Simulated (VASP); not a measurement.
Here is a VASP 6.6.1 calculation.

INCAR

```
PREC = Accurate
ENCUT = 450
EDIFF = 1E-7
ISMEAR = 0
SIGMA = 0.01
LREAL = False
LASPH = True
NELM = 120
ALGO = Normal
ISIF = 2
LWAVE = False
LCHARG = False
GGA = CA
IBRION = 2
NSW = 60
EDIFFG = -0.002
GGA_COMPAT = False
NELMIN = 4
```

The input KPOINTS:

```
regular mesh
0
Gamma
  10 10 10
```

File POSCAR:

```
GaAs
1.0
    0.0152107313      2.8140876844      2.7926206831
    2.8140876844      0.0152107313      2.7926206831
    2.8292984156      2.8292984156      0.0000000000
Ga As
1 1
Direct
    0.0008695737      0.0008695737     -0.0008695737
    0.2491304263      0.2491304263      0.2508695737
```

Potentials or basis: VASP PAW LDA potentials, release 64 (Ga_d, As).

Run with:

```sh
$ cat potpaw_LDA.64/Ga_d/POTCAR potpaw_LDA.64/As/POTCAR > POTCAR
$ mpirun -np 1 vasp_std > vasp.out
```

(1) Predict the energy gained by relaxing.

(2) What does it give for the band gap on the k mesh?

## Answers

(1) 0.0 meV/atom.

(2) 0.46 eV.

Caveat: the cell differs from its parent crystal (strained cell); semilocal functionals underestimate gaps, and a narrow one can read as zero.

Run time: the LDA relaxation behind this (2 atoms in its input) took 2.7 min (wall time) on one MPI rank of Intel Xeon 8259CL. The host was shared with other jobs.
